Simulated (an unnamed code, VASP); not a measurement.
**One calculation of AgBr, two programs**

INCAR

```
  PREC = Accurate
  ENCUT = 500
  EDIFF = 1E-6
  ISMEAR = -1
  SIGMA = 0.05
  LREAL = False
  LASPH = True
  NELM = 120
  ALGO = Normal
  ISIF = 2
  LWAVE = False
  LCHARG = False
  GGA = PE
  NBANDS = 16
  GGA_COMPAT = False
```

Contents of KPOINTS:

```
regular mesh
0
Gamma
  8 8 8
```

File POSCAR:

```
AgBr
1.0
    0.0000000000      2.8891581698      2.8891581698
    2.8891581698      0.0000000000      2.8891581698
    2.8891581698      2.8891581698      0.0000000000
Ag Br
1 1
Direct
    0.0000000000      0.0000000000      0.0000000000
    0.5000000000      0.5000000000      0.5000000000
```

Contents of input.yaml:

```yaml
crystal:
  lattice:
    - [0.0, 2.8891581698, 2.8891581698]
    - [2.8891581698, 0.0, 2.8891581698]
    - [2.8891581698, 2.8891581698, 0.0]
  atoms:
    - { symbol: Ag, position: [0.0, 0.0, 0.0] }
    - { symbol: Br, position: [0.5, 0.5, 0.5] }
kpoints:
  mp_grid: { grid: [8, 8, 8] }
scf:
  occupations: { method: fermi_dirac, width: 0.05 }
hamiltonian:
  xc: pbe
  pseudopotentials: { kind: all_electron, lapw: { basis_error: 0.0005 } }
output:
  forces: true
  stress: true
  eigenvalues: true
```

Change from the starting cell: volume scaled by 1.02.

Alike in both runs: task single point; functional PBE; k mesh 8 × 8 × 8; occupations fermi-dirac, width 0.05 eV; no spin polarisation.

|  | VASP | unnamed code |
| --- | --- | --- |
| version | VASP 6.6.1 | unnamed code |
| potentials or method | VASP PAW PBE potentials, release 64 (Ag, Br), cutoff 500 eV | all-electron LAPW, scalar-relativistic |

VASP gave:

| Item | Value |
| --- | --- |
| gap on the k mesh at the Fermi level (eV) | 0.68 |
| least direct gap on the mesh (eV) | 2.54 |
| pressure (GPa) | 1.3 |

Problem. Estimate the unnamed code's values.

Solution. gap on the k mesh at the Fermi level (eV): 0.68; least direct gap on the mesh (eV): 2.54; pressure (GPa): 1.4.

The unnamed code ran all-electron here, and VASP with PAW potentials.

Run times:

- unnamed code: 6.3 s of wall time on 1 thread of an Intel Xeon Platinum 8488C (Sapphire Rapids), started by `dft run input.yaml --threads 1 --pin off --max-ram 2560MiB --backend cpu --events-out ev --progress --plain --runs-dir out`.

Each run was timed once on a host shared with other jobs, which can slow it. A run may also have computed things that aren't shown. The unnamed code was a development build. These times show the scale of the cost.
